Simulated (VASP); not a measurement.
A run of VASP 6.6.1 is set up as follows.

The input POSCAR:

```
HfO2
1.0
    3.2321256661      0.0000000000      0.0000000000
   -1.6160628331      2.7991029351      0.0000000000
    0.0000000000      0.0000000000     29.2760023432
Hf O
1 2
Direct
    0.0000000000      0.0000000000      0.3074190217
    0.3333333333      0.6666666667      0.3401971081
    0.6666666667      0.3333333333      0.2746409353
```

The input INCAR.step1:

```
ALGO = Normal
DIPOL = 0.5 0.5 0.307
EDIFF = 1E-5
ENCUT = 520
GGA = PE
IDIPOL = 3
ISIF = 2
ISMEAR = 0
LASPH = True
LCHARG = False
LDIPOL = True
LREAL = False
LWAVE = True
NBANDS = 18
NELM = 100
PREC = Accurate
SIGMA = 0.01
```

File INCAR.step2:

```
AEXX = 0.25
ALGO = Normal
DIPOL = 0.5 0.5 0.307
EDIFF = 1E-6
ENCUT = 520
GGA = PE
IDIPOL = 3
ISIF = 2
ISMEAR = 0
ISTART = 1
LASPH = True
LCHARG = False
LDIPOL = True
LHFCALC = True
LREAL = False
LWAVE = False
NBANDS = 18
NELM = 100
PREC = Accurate
PRECFOCK = Normal
SIGMA = 0.01
```

The input KPOINTS:

```
k-points
0
Gamma
  6 6 1
```

Potentials or basis: VASP PAW PBE potentials, release 64 (Hf_pv, O).

Run with:

```sh
$ cat potpaw_PBE.64/Hf_pv/POTCAR potpaw_PBE.64/O/POTCAR > POTCAR
$ cp INCAR.step1 INCAR
$ mpirun -np 1 vasp_std > vasp.out
$ cp INCAR.step2 INCAR
$ mpirun -np 1 vasp_std > vasp.out
```

(1) Estimate the band gap on the k mesh.

(2) Predict the largest force.

## Answers

(1) 7.33 eV (least direct gap 7.58 eV).

(2) 0.341 eV/Å.

Caveat: the PAW data sets were made with another functional, which shifts forces and pressure a little; spin-orbit coupling is left out, which moves the levels of the heavy elements.

The PBE0 single point behind this (3 atoms in its input) took 37 min of wall time on one MPI rank of Intel Xeon 8481C. The host was shared with other jobs, which can slow a run.
